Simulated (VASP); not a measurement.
# Si11GeS24 (a cell with a defect) in VASP: electric field gradients with PBE

Aim: the electric field gradients of Si11GeS24 (a cell with a defect) with PBE.

Everything below comes from runs of VASP 6.6.1. Logs are shortened: lines on timing, memory, paths and dates and some standing lists are left out, and cuts for length are marked.

## 1. The cell of the first run

The cell holds a defect, 36 atoms: a = 9.994 Å, b = 11.048 Å, c = 12.365 Å, α = 116.12°, β = 97.52°, γ = 123.56°.

## 2. Electric field gradients, PBE

Contents of INCAR:

```
PREC = Accurate ; ENCUT = 520
EDIFF = 1E-8 ; ISMEAR = -1
SIGMA = 0.01 ; LREAL = Auto
LASPH = T ; NELM = 100
ALGO = Normal ; ISIF = 2
LWAVE = F ; LCHARG = F
GGA = PE ; LEFG = T
NBANDS = 125 ; LUSENCCL = F
```

Contents of KPOINTS:

```
Automatic mesh
0
Gamma
  3 3 2
```

Contents of POSCAR:

```
Si11GeS24
1.0
   -2.7820000000      4.7725000000      8.3280000000
    5.5640000000     -9.5450000000      0.0000000000
    5.5640000000      9.5450000000     -5.5520000000
Ge Si S
1 11 24
Direct
    0.5000000000      0.2500000000      0.0000000000
    0.5000000000      0.2500000000      0.5000000000
    0.8333333333      0.9166666667      0.0000000000
    0.8333333333      0.9166666667      0.5000000000
    0.1666666667      0.5833333333      0.0000000000
    0.1666666667      0.5833333333      0.5000000000
    0.1666666667      0.0833333333      0.0000000000
    0.1666666667      0.0833333333      0.5000000000
    0.5000000000      0.7500000000      0.0000000000
    0.5000000000      0.7500000000      0.5000000000
    0.8333333333      0.4166666667      0.0000000000
    0.8333333333      0.4166666667      0.5000000000
    0.1090000000      0.0998000000      0.1635000000
    0.1090000000      0.0998000000      0.6635000000
    0.4423333333      0.7664666667      0.1635000000
    0.4423333333      0.7664666667      0.6635000000
    0.7756666667      0.4331333333      0.1635000000
    0.7756666667      0.4331333333      0.6635000000
    0.5576666667      0.2335333333      0.3365000000
    0.5576666667      0.2335333333      0.8365000000
    0.8910000000      0.9002000000      0.3365000000
    0.8910000000      0.9002000000      0.8365000000
    0.2243333333      0.5668666667      0.3365000000
    0.2243333333      0.5668666667      0.8365000000
    0.3031333333      0.9880666667      0.4547000000
    0.3031333333      0.9880666667      0.9547000000
    0.6364666667      0.6547333333      0.4547000000
    0.6364666667      0.6547333333      0.9547000000
    0.9698000000      0.3214000000      0.4547000000
    0.9698000000      0.3214000000      0.9547000000
    0.3635333333      0.3452666667      0.0453000000
    0.3635333333      0.3452666667      0.5453000000
    0.6968666667      0.0119333333      0.0453000000
    0.6968666667      0.0119333333      0.5453000000
    0.0302000000      0.6786000000      0.0453000000
    0.0302000000      0.6786000000      0.5453000000
```

Potentials or basis: VASP PAW PBE potentials, release 64 (Ge_d, Si, S).

Command:

```bash
$ cat potpaw_PBE.64/Ge_d/POTCAR potpaw_PBE.64/Si/POTCAR potpaw_PBE.64/S/POTCAR > POTCAR
$ mpirun -np 1 vasp_std > vasp.out
```

OUTCAR:

```text
PREC = Accurate
   ENCUT = 520
   EDIFF = 1E-8
   ISMEAR = -1
   LREAL = Auto
   LASPH = T
   NELM = 100
   ISIF = 2
   GGA = PE

 ion  position               nearest neighbor table
   1  0.500  0.250  0.000-  26 2.13  20 2.13  17 2.13  31 2.13   7 2.78  11 2.78
   2  0.500  0.250  0.500-  25 2.13  19 2.13  18 2.13  32 2.13   8 2.78  12 2.78
   3  0.833  0.917  0.000-  33 2.13  22 2.13  13 2.13  28 2.13   9 2.78   7 2.78
   4  0.833  0.917  0.500-  34 2.13  21 2.13  14 2.13  27 2.13  10 2.78   8 2.78
   5  0.167  0.583  0.000-  15 2.13  30 2.13  24 2.13  35 2.13   9 2.78  11 2.78
   6  0.167  0.583  0.500-  16 2.13  29 2.13  23 2.13  36 2.13  10 2.78  12 2.78
   7  0.167  0.083  0.000-  26 2.13  13 2.13  22 2.13  31 2.13   1 2.78   3 2.78
   8  0.167  0.083  0.500-  25 2.13  14 2.13  21 2.13  32 2.13   2 2.78   4 2.78
   9  0.500  0.750  0.000-  33 2.13  15 2.13  24 2.13  28 2.13   3 2.78   5 2.78
  10  0.500  0.750  0.500-  34 2.13  16 2.13  23 2.13  27 2.13   4 2.78   6 2.78
  11  0.833  0.417  0.000-  20 2.13  35 2.13  17 2.13  30 2.13   1 2.78   5 2.78
  12  0.833  0.417  0.500-  19 2.13  36 2.13  18 2.13  29 2.13   2 2.78   6 2.78
  13  0.109  0.100  0.163-   7 2.13   3 2.13
  14  0.109  0.100  0.663-   8 2.13   4 2.13
  15  0.442  0.766  0.163-   5 2.13   9 2.13
  16  0.442  0.766  0.663-   6 2.13  10 2.13
  17  0.776  0.433  0.163-  11 2.13   1 2.13
[... 17 lines left out ...]
  35  0.030  0.679  0.045-  11 2.13   5 2.13
  36  0.030  0.679  0.545-  12 2.13   6 2.13

  LATTYP: Found a triclinic cell.
 ALAT       =    22.9380522277
 B/A-ratio  =     0.6853418487
 C/A-ratio  =     0.8815810452
 COS(alpha) =     0.0020980567
 COS(beta)  =     0.5012836061
 COS(gamma) =     0.8577870751

  Lattice vectors:

 A1 = (  22.2560000000,   0.0000000000,   5.5520000000)
 A2 = (  11.1280000000,   0.0000000000,  11.1040000000)
 A3 = (  13.9100000000,  -4.7725000000, -13.8800000000)

Analysis of symmetry for initial positions (statically):
=====================================================================
 Subroutine PRICEL returns:
 Original cell was already a primitive cell.

 Routine SETGRP: Setting up the symmetry group for a
 triclinic supercell.

[... 1386 lines left out ...]

------------------------ aborting loop because EDIFF is reached ----------------------------------------

  FORCE on cell =-STRESS in cart. coord.  units (eV):
  Direction    XX          YY          ZZ          XY          YZ          ZX
  --------------------------------------------------------------------------------------
  -------------------------------------------------------------------------------------
  Total       16.3622310     16.0854413     17.2710233      0.0049664     -0.0003388      0.0055488
  in kB       29.6359829     29.1346494     31.2820269      0.0089954     -0.0006137      0.0100502
  external PRESSURE =      30.0175531 kB  Pullay stress =       0.0000000 kB

 VOLUME and BASIS-vectors are now :
 -----------------------------------------------------------------------------
  energy-cutoff  :      520.00
  volume of cell :      884.57
      direct lattice vectors                 reciprocal lattice vectors
    -2.782000000  4.772500000  8.328000000     0.059908938  0.034922298  0.120076849
     5.564000000 -9.545000000  0.000000000     0.119817877 -0.034922298  0.060038425
     5.564000000  9.545000000 -5.552000000     0.089863408  0.052383447  0.000000000

 POSITION                                       TOTAL-FORCE (eV/Angst)
 -----------------------------------------------------------------------------------
      0.00000      0.00000      4.16400        -0.000101     -0.000022     -0.000546
      2.78200      4.77250      1.38800         0.003685      0.002591     -0.004745
      2.78200     -4.77250      6.94000        -0.000525     -0.000335      0.017321
      5.56400     -0.00000      4.16400        -0.002712     -0.001584     -0.004888
      2.78200     -4.77250      1.38800         0.000607      0.000419     -0.007510
      5.56400      0.00000     -1.38800        -0.000765     -0.000610     -0.000414
[... 28 lines left out ...]
      3.94376     -5.90072      0.00000         0.175853     -0.158394      0.019098
      6.72576     -1.12822     -2.77600         0.174832     -0.159033      0.001490
 -----------------------------------------------------------------------------------
    total drift:                               -0.000208     -0.000360     -0.000101

  FREE ENERGIE OF THE ION-ELECTRON SYSTEM (eV)
  ---------------------------------------------------
  free  energy   TOTEN  =      -185.4377132943 eV

  energy  without entropy=     -185.4377132943  energy(sigma->0) =     -185.43771329

 Electric field gradients (V/A^2)
---------------------------------------------------------------------
 ion       V_xx      V_yy      V_zz      V_xy      V_xz      V_yz
---------------------------------------------------------------------
   1       5.480    11.471   -16.951     0.028     0.003     0.002
   2       2.049     4.300    -6.349     0.043    -0.064    -0.044
   3       2.029     4.260    -6.289    -0.170     0.001    -0.001
   4       2.041     4.303    -6.344     0.044     0.060     0.025
   5       2.004     4.290    -6.294     0.082     0.000     0.001
   6       2.028     4.318    -6.346    -0.010     0.004     0.019
[... 28 lines left out ...]
  35     -49.261   -54.339   103.599   -71.289    -0.455     0.391
  36     -49.575   -54.862   104.437   -71.685     0.030     0.000
---------------------------------------------------------------------

 Electric field gradients after diagonalization (V/A^2)
 (convention: |V_zz| > |V_xx| > |V_yy|)
----------------------------------------------------------------------
 ion       V_xx      V_yy      V_zz     asymmetry (V_yy - V_xx)/ V_zz
----------------------------------------------------------------------
   1      11.472     5.480   -16.951       0.353
   2       4.301     2.049    -6.350       0.355
   3       4.273     2.016    -6.289       0.359
   4       4.304     2.040    -6.344       0.357
   5       4.293     2.001    -6.294       0.364
   6       4.318     2.028    -6.346       0.361
[... 28 lines left out ...]
  35     103.603    19.531  -123.134       0.683
  36     104.437    19.515  -123.953       0.685
----------------------------------------------------------------------

           NMR quadrupolar parameters

 Cq : quadrupolar parameter    Cq=e*Q*V_zz/h
 eta: asymmetry parameters     (V_yy - V_xx)/ V_zz
 Q  : nuclear electric quadrupole moment in mb (millibarn)
----------------------------------------------------------------------
 ion       Cq(MHz)       eta       Q (mb)
----------------------------------------------------------------------
   1      -0.041       0.353       1.000
   2      -0.015       0.355       1.000
   3      -0.015       0.359       1.000
   4      -0.015       0.357       1.000
   5      -0.015       0.364       1.000
   6      -0.015       0.361       1.000
[... 28 lines left out ...]
  35      -0.298       0.683       1.000
  36      -0.300       0.685       1.000
----------------------------------------------------------------------
```

OSZICAR:

```text
N       E                     dE             d eps       ncg     rms          rms(c)
DAV:   1     0.145565908194E+04    0.14557E+04   -0.79860E+04  2500   0.153E+03
DAV:   2     0.339711432468E+02   -0.14217E+04   -0.13442E+04  2932   0.284E+02
DAV:   3    -0.178545028643E+03   -0.21252E+03   -0.20854E+03  2854   0.138E+02
[... 11 lines left out ...]
DAV:  15    -0.185437712467E+03   -0.95124E-06   -0.23913E-06  3152   0.441E-03    0.616E-03
DAV:  16    -0.185437713112E+03   -0.64516E-06   -0.29617E-07  3016   0.164E-03    0.280E-03
DAV:  17    -0.185437713158E+03   -0.45527E-07   -0.24093E-08  2160   0.662E-04    0.120E-03
DAV:  18    -0.185437713269E+03   -0.11156E-06   -0.24163E-08  2144   0.452E-04    0.239E-04
DAV:  19    -0.185437713298E+03   -0.28704E-07   -0.44679E-09  1784   0.282E-04    0.164E-04
DAV:  20    -0.185437713294E+03    0.34584E-08   -0.11955E-09  1744   0.144E-04
   1 F= -.18543771E+03 E0= -.18543771E+03  d E =-.915378E-11
```

Wall time 4.3 min (1 × NVIDIA H100 80GB with 1 thread of Intel Xeon Platinum 8481C at 2.70GHz (Sapphire Rapids), shared host); peak memory 2.1 GiB.

Results:

* Free energy: -185.4377 eV
* Pressure: 3.0 GPa
* Largest force: 1.726 eV/Å
* Band gap on the k mesh: 2.79 eV
* Largest electric field gradient by atom: Ge -17.0; Si -6.3, -7.5 (each value once); S -123.2, -123.9, -136.0, -124.0, -123.1 (each value once) V/Å²

Forces in eV/Å, atoms in the order of the input:
```
Ge   0.000  0.000 -0.001
Si   0.004  0.003 -0.005
Si  -0.001  0.000  0.017
Si  -0.003 -0.002 -0.005
Si   0.001  0.000 -0.008
Si  -0.001 -0.001  0.000
Si   0.001  0.000 -0.208
Si  -0.002  0.000  0.006
Si   0.000  0.000 -0.011
Si   0.000 -0.002 -0.001
Si  -0.001  0.000  0.211
Si   0.001  0.002  0.004
S    0.174  0.155 -0.020
S    0.177  0.157  0.001
S    0.176  0.157  0.005
S    0.174  0.159  0.001
S    0.982  0.945  1.060
S    0.173  0.157 -0.001
S   -0.178 -0.159  0.001
S   -0.982 -0.944  1.058
S   -0.171 -0.156  0.001
S   -0.174 -0.155 -0.017
S   -0.175 -0.158 -0.002
S   -0.176 -0.158  0.003
S   -0.175  0.155  0.000
S   -0.981  0.943 -1.060
S   -0.174  0.158  0.003
S   -0.176  0.157 -0.002
S   -0.175  0.157 -0.002
S   -0.176  0.158  0.017
S    0.982 -0.943 -1.061
S    0.175 -0.156 -0.002
S    0.176 -0.157 -0.003
S    0.174 -0.155  0.002
S    0.176 -0.158  0.019
S    0.175 -0.159  0.001
```

Electric field gradients, principal values (V/Å²):
| atom | least | middle | greatest (by size) |
| --- | --- | --- | --- |
| 1 Ge | 5.480 | 11.472 | -16.951 |
| 2 Si | 2.049 | 4.301 | -6.350 |
| 3 Si | 2.016 | 4.273 | -6.289 |
| 4 Si | 2.040 | 4.304 | -6.344 |
| 5 Si | 2.001 | 4.293 | -6.294 |
| 6 Si | 2.028 | 4.318 | -6.346 |
| 7 Si | 2.292 | 5.254 | -7.546 |
| 8 Si | 2.032 | 4.313 | -6.344 |
| 9 Si | 2.038 | 4.300 | -6.338 |
| 10 Si | 2.022 | 4.325 | -6.347 |
| 11 Si | 2.276 | 5.270 | -7.545 |
| 12 Si | 2.032 | 4.312 | -6.344 |
| 13 S | 19.511 | 103.686 | -123.197 |
| 14 S | 19.592 | 104.333 | -123.925 |
| 15 S | 19.506 | 104.425 | -123.931 |
| 16 S | 19.493 | 104.446 | -123.939 |
| 17 S | 22.759 | 113.273 | -136.031 |
| 18 S | 19.580 | 104.354 | -123.934 |
| 19 S | 19.568 | 104.347 | -123.915 |
| 20 S | 22.761 | 113.273 | -136.034 |
| 21 S | 19.593 | 104.373 | -123.966 |
| 22 S | 19.510 | 103.685 | -123.195 |
| 23 S | 19.504 | 104.413 | -123.917 |
| 24 S | 19.506 | 104.425 | -123.930 |
| 25 S | 19.467 | 104.490 | -123.957 |
| 26 S | 22.734 | 113.308 | -136.042 |
| 27 S | 19.510 | 104.450 | -123.960 |
| 28 S | 19.696 | 104.209 | -123.905 |
| 29 S | 19.514 | 104.446 | -123.960 |
| 30 S | 19.533 | 103.605 | -123.137 |
| 31 S | 22.732 | 113.307 | -136.039 |
| 32 S | 19.473 | 104.495 | -123.968 |
| 33 S | 19.699 | 104.211 | -123.911 |
| 34 S | 19.503 | 104.454 | -123.957 |
| 35 S | 19.531 | 103.603 | -123.134 |
| 36 S | 19.515 | 104.437 | -123.953 |

Caveat: without QUAD_EFG the Cq values of the log hold for a quadrupole moment of 1 mb, not for the nuclei.
